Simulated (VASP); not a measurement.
# Ga18HN18 (a cell with a defect) in VASP: a series of runs, part 2 of 2

VASP 6.6.1.

### Step 3. Relaxation of the atoms, PBE (with an interstitial atom)

Contents of INCAR:

```
PREC = Accurate
ENCUT = 520
EDIFF = 1E-7
ISMEAR = 0
SIGMA = 0.01
LREAL = Auto
LASPH = T
NELM = 60
ALGO = Normal
ISIF = 2
LWAVE = F
LCHARG = F
GGA = PE
IBRION = 2
NSW = 65
EDIFFG = -0.025
NELECT = 326.0
LUSENCCL = F
```

Contents of KPOINTS:

```
Automatic mesh
0
Gamma
  2 2 2
  0.5 0.5 0.5
```

Contents of POSCAR:

```
Ga18HN18
1.0
   -0.0000000001      5.5743817708     -5.2431684095
    4.8275562239     -2.7871908853     -5.2431684095
   -4.8275562239     -2.7871908854     -5.2431684095
Ga N H
18 18 1
Direct
    0.9449431060      0.2791260533      0.2798797070
    0.2790441317      0.9449753194      0.2799252964
    0.9442337181      0.6096549856      0.9449544318
    0.6100540970      0.6099835908      0.2799785067
    0.2790820734      0.2791338561      0.9457682744
    0.9443183405      0.9442627698      0.6104883522
    0.6098054621      0.9442199644      0.9450258304
    0.2790905310      0.6100771840      0.6108604763
    0.6101084918      0.2791502412      0.6108667306
    0.8916062197      0.8903595304      0.2184967833
    0.2227345743      0.5553594407      0.2235570353
    0.8878746226      0.2212623508      0.8893489580
    0.5554249719      0.2227528387      0.2234815120
    0.2196325435      0.8911493779      0.8906881825
    0.8891547428      0.5559729342      0.5566214172
    0.5559551101      0.5559420379      0.8898722470
    0.2227278214      0.2228577829      0.5562273683
    0.5559407894      0.8891379204      0.5566511088
    0.8116273765      0.1557399900      0.1600318148
    0.1555626233      0.8179568378      0.1577357163
    0.8189956833      0.4845181251      0.8196774102
    0.4853271675      0.4853525575      0.1530592928
    0.1575982170      0.1500726800      0.8146944156
    0.8190130513      0.8190739807      0.4851304453
    0.4844480592      0.8190558810      0.8197638077
    0.1523511900      0.4853936843      0.4861447028
    0.4853216427      0.1523145482      0.4861025196
    0.0970618791      0.0970899347      0.4313688936
    0.4307877178      0.7634148287      0.4315707173
    0.0970170585      0.4305816425      0.0978087241
    0.7633368057      0.4307719517      0.4315382835
    0.4306293989      0.0969984407      0.0978264943
    0.1014995028      0.7632557388      0.7623967832
    0.7593919922      0.7662039589      0.0938449523
    0.4307630111      0.4307914633      0.7641592935
    0.7593261587      0.0965449376      0.7714362962
    0.9492972765      0.9411537427      0.9514079214
```

Potentials or basis: VASP PAW PBE potentials, release 64 (Ga_d, N, H).

Started as:

```console
$ cat potpaw_PBE.64/Ga_d/POTCAR potpaw_PBE.64/N/POTCAR potpaw_PBE.64/H/POTCAR > POTCAR
$ mpirun -np 1 vasp_std > vasp.out
```

OUTCAR:

```text
PREC = Accurate
   ENCUT = 520
   EDIFF = 1E-7
   ISMEAR = 0
   LREAL = Auto
   LASPH = T
   NELM = 60
   ISIF = 2
   GGA = PE
   IBRION = 2
   NSW = 65
   EDIFFG = -0.025
   NELECT = 326.0

 ion  position               nearest neighbor table
   1  0.945  0.279  0.280-  31 1.96  30 1.97  28 1.97  19 1.98
   2  0.279  0.945  0.280-  20 1.95  29 1.96  28 1.97  32 1.97
   3  0.944  0.610  0.945-  30 1.97  21 1.97  34 1.99  33 2.00
   4  0.610  0.610  0.280-  31 1.96  29 1.96  22 1.97  34 1.99
   5  0.279  0.279  0.946-  35 1.96  30 1.97  32 1.97  23 2.00
   6  0.944  0.944  0.610-  28 1.97  24 1.97  33 1.99  36 2.02
[... 28 lines left out ...]
  35  0.431  0.431  0.764-   8 1.96   9 1.96   5 1.96  16 1.97
  36  0.759  0.097  0.771-   7 1.93  12 1.95   9 2.00   6 2.02
  37  0.949  0.941  0.951-

  LATTYP: Found a trigonal (rhomboedric) cell.
 ALAT       =     7.6527476828
[... 596 lines left out ...]
  free energy    TOTEN  =      -213.37461929 eV

  energy without entropy =     -213.37461929  energy(sigma->0) =     -213.37461929

 E-fermi :   6.0244     XC(G=0): -11.5850

 val. band max:        5.9580248467   @ k =   0.2500  -0.2500   0.2500
 cond. band min:       8.0797572659   @ k =   0.2500   0.2500   0.2500
 fundamental gap:      2.1217324192
 Fermi energy:         6.0243686902

 k-point     1 :       0.2500    0.2500    0.2500
  band No.  band energies     occupation
      1     -10.5691      2.00000
      2     -10.0601      2.00000
      3     -10.0594      2.00000
      4     -10.0587      2.00000
      5      -9.9698      2.00000
      6      -9.8884      2.00000
[... 701 lines left out ...]
    174      10.6471      0.00000
    175      10.6478      0.00000
 [bands above 175 left out]

------------------------ aborting loop because EDIFF is reached ----------------------------------------

  FORCE on cell =-STRESS in cart. coord.  units (eV):
  Direction    XX          YY          ZZ          XY          YZ          ZX
  --------------------------------------------------------------------------------------
  -------------------------------------------------------------------------------------
  Total       13.9172856     13.9298982     17.2136975     -0.0029474     -0.0060584     -0.0099128
  in kB       52.6776038     52.7253429     65.1546833     -0.0111561     -0.0229313     -0.0375205
  external PRESSURE =      56.8525433 kB  Pullay stress =       0.0000000 kB
[... 52 lines left out ...]
  FREE ENERGIE OF THE ION-ELECTRON SYSTEM (eV)
  ---------------------------------------------------
  free  energy   TOTEN  =      -213.3746192867 eV

  energy  without entropy=     -213.3746192867  energy(sigma->0) =     -213.37461929

 reached required accuracy - stopping structural energy minimisation
```

CONTCAR:

```text
Ga18HN18
    1.000000000000000
    -0.0000000001000000    5.5743817707999996   -5.2431684095000000
     4.8275562239000003   -2.7871908852999998   -5.2431684095000000
    -4.8275562239000003   -2.7871908853999998   -5.2431684095000000
  Ga              N               H
    18    18     1
Direct
     0.9442348250909951    0.2806762727110033    0.2816067064194020
     0.2806524940305519    0.9442534838823925    0.2817500306739724
     0.9424427954768675    0.6090908562610857    0.9434657518676678
     0.6093349481179126    0.6093654082037657    0.2801715773617258
     0.2805311752598476    0.2806710726654933    0.9453710598974665
     0.9426643453927824    0.9426054853857974    0.6099109187392736
[... 29 lines left out ...]
     0.7568284325050924    0.0973228496433566    0.7578624248908511
     0.9567577896794742    0.9565341462649505    0.9578268452229111

  0.00000000E+00  0.00000000E+00 -0.00000000E+00
  0.00000000E+00  0.00000000E+00 -0.00000000E+00
  0.00000000E+00  0.00000000E+00 -0.00000000E+00
  0.00000000E+00  0.00000000E+00 -0.00000000E+00
  0.00000000E+00  0.00000000E+00 -0.00000000E+00
  0.00000000E+00  0.00000000E+00 -0.00000000E+00
[... 29 lines left out ...]
  0.00000000E+00  0.00000000E+00 -0.00000000E+00
  0.00000000E+00  0.00000000E+00 -0.00000000E+00
```

Run time: 34 min. Hardware: 1 × NVIDIA H100 80GB with 1 thread of AMD EPYC 7R13 (Zen 3), shared host; peak memory 1.6 GiB.

Results:

| Quantity | Value |
| --- | --- |
| Free energy | -213.3746 eV |
| Energy gained by relaxing | 19.9 meV/atom |
| Ionic steps | 14 |
| Largest force after relaxing | 0.013 eV/Å |

Forces on the atoms (eV/Å):
```
Ga  -0.002  0.005 -0.006
Ga   0.007  0.000 -0.006
Ga  -0.004  0.001 -0.006
Ga  -0.005 -0.002 -0.006
Ga  -0.005  0.002  0.001
Ga   0.000 -0.002 -0.002
Ga   0.001 -0.003  0.000
Ga  -0.001  0.011  0.001
Ga   0.012 -0.006  0.000
Ga  -0.003 -0.006 -0.005
Ga   0.000 -0.005 -0.003
Ga  -0.002  0.000 -0.006
Ga  -0.001 -0.006  0.001
Ga   0.003  0.001 -0.005
Ga  -0.004 -0.008  0.006
Ga   0.008  0.004  0.005
Ga   0.007  0.001  0.001
Ga  -0.008  0.001  0.007
N   -0.001  0.009  0.001
N    0.003 -0.003  0.007
N   -0.008  0.004  0.002
N    0.003  0.000  0.003
N   -0.003 -0.001 -0.002
N   -0.003  0.000  0.005
N   -0.002  0.004 -0.001
N    0.001 -0.005  0.005
N   -0.001  0.002  0.004
N   -0.005 -0.003 -0.001
N    0.008 -0.003  0.001
N    0.001  0.001 -0.003
N    0.000  0.009 -0.003
N   -0.001  0.003 -0.001
N   -0.001 -0.012  0.000
N    0.009  0.008  0.001
N   -0.004 -0.004 -0.003
N   -0.003  0.004  0.001
H    0.002 -0.002  0.005
```

Step by step:
| step | energy change (eV) | largest force (eV/Å) | pressure (GPa) |
| --- | --- | --- | --- |
| 1 | 0.0000 | 2.0840 | 5.86 |
| 2 | -0.5524 | 1.0828 | 5.78 |
| 3 | -0.5769 | 0.7429 | 5.72 |
| 4 | -0.6836 | 0.3970 | 5.67 |
| 5 | -0.6876 | 0.3466 | 5.67 |
| 6 | -0.7179 | 0.2290 | 5.66 |
| 7 | -0.7198 | 0.1915 | 5.65 |
| 8 | -0.7308 | 0.1173 | 5.64 |
| 9 | -0.7322 | 0.0941 | 5.65 |
| 10 | -0.7357 | 0.0442 | 5.67 |
| 11 | -0.7358 | 0.0523 | 5.68 |
| 12 | -0.7367 | 0.0287 | 5.68 |
| 13 | -0.7367 | 0.0332 | 5.68 |
| 14 | -0.7371 | 0.0130 | 5.69 |

Final structure:
```xyz
37
Lattice="0.0000 5.5744 -5.2432 4.8276 -2.7872 -5.2432 -4.8276 -2.7872 -5.2432" Properties=species:S:1:pos:R:3 pbc="T T T"
Ga   -0.0045    3.6963   -7.8989
Ga    3.1983   -1.8526   -7.8997
Ga   -1.6142    0.9263  -13.0817
Ga    1.5892    0.9174   -7.8588
Ga   -3.2089   -1.8534   -7.8992
Ga    1.6061    0.9276  -13.0827
Ga   -0.0053   -1.8627  -13.0824
Ga   -0.0049   -1.8441   -7.8599
Ga   -1.6004    0.9181   -7.8602
Ga    3.3211    1.9179  -10.4498
Ga    1.5969   -0.9273   -5.2579
Ga   -3.3278    1.9156  -10.4505
Ga   -0.0052    1.8473   -5.2583
Ga   -0.0055   -3.8418  -10.4504
Ga   -0.0033    1.8467  -10.5058
Ga   -1.6060   -0.9280  -10.5056
Ga   -1.6078   -0.9278   -5.2589
Ga    1.5968   -0.9267  -10.5064
N    -0.0040    3.6372   -5.9652
N     3.1470   -1.8220   -5.9663
N    -1.6441    0.9441  -11.1125
N     1.5980    0.9230   -5.8833
N    -3.1578   -1.8238   -5.9650
N     1.6377    0.9454  -11.1133
N    -0.0044   -1.8983  -11.1127
N    -0.0050   -1.8534   -5.8840
N    -1.6082    0.9227   -5.8844
N    -1.6176   -0.9343   -3.2874
N     1.5910   -0.9244   -8.5361
N     1.6093   -0.9352   -3.2865
N    -0.0050    1.8402   -8.5352
N    -0.0050    1.8598   -3.2870
N    -0.0046   -3.6780   -8.4516
N     3.1776    1.8343   -8.4510
N    -1.6017   -0.9246   -8.5351
N    -3.1888    1.8353   -8.4521
H    -0.0062   -0.0024  -15.0538
```

Levels at points of the mesh, in eV from the Fermi level:
| k point | band 159 | band 160 | band 161 | band 162 | band 163 | band 164 | band 165 | band 166 | band 167 | band 168 |
| --- | --- | --- | --- | --- | --- | --- | --- | --- | --- | --- |
| (0.25, 0.25, 0.25) | -1.69 | -1.69 | -1.11 | -1.11 | -0.30 | 2.06 | 3.13 | 3.47 | 3.47 | 3.55 |

Caveat: the cell carries a net charge on a neutralising background, which shifts energy and pressure; the cell differs from its parent crystal (with an interstitial atom); the cell is charged against a uniform background, so pressure and absolute levels hang on convention.
